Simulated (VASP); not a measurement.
Input of a VASP 6.6.1 run:

Contents of INCAR:

```
PREC = Accurate
ENCUT = 600
EDIFF = 1E-6
ISMEAR = -1
SIGMA = 0.05
LREAL = False
LASPH = True
NELM = 120
ALGO = Normal
ISIF = 2
LWAVE = False
LCHARG = False
GGA = CA
NBANDS = 15
GGA_COMPAT = False
```

KPOINTS

```
regular mesh
0
Gamma
  8 8 8
```

File POSCAR:

```
BaO
1.0
    0.0000000000      2.7315430680      2.7315430680
    2.7315430680      0.0000000000      2.7315430680
    2.7315430680      2.7315430680      0.0000000000
Ba O
1 1
Direct
    0.0000000000      0.0000000000      0.0000000000
    0.5000000000      0.5000000000      0.5000000000
```

Potentials or basis: VASP PAW LDA potentials, release 64 (Ba_sv, O).

Run with:

```console
$ cat potpaw_LDA.64/Ba_sv/POTCAR potpaw_LDA.64/O/POTCAR > POTCAR
$ mpirun -np 1 vasp_std > vasp.out
```

Question: What does it give for the pressure?

Answer: 0.7 GPa.

Question: Estimate the band gap on the k mesh.

Answer: 1.67 eV, direct.

Caveat: spin-orbit coupling is left out, which moves the levels of the heavy elements. A k mesh can miss the band edges.

Run time: the LDA single point behind this (2 atoms in its input) took 7 s on one MPI rank of Intel Xeon 6975P-C (Granite Rapids). The host was shared with other jobs, which can slow a run.
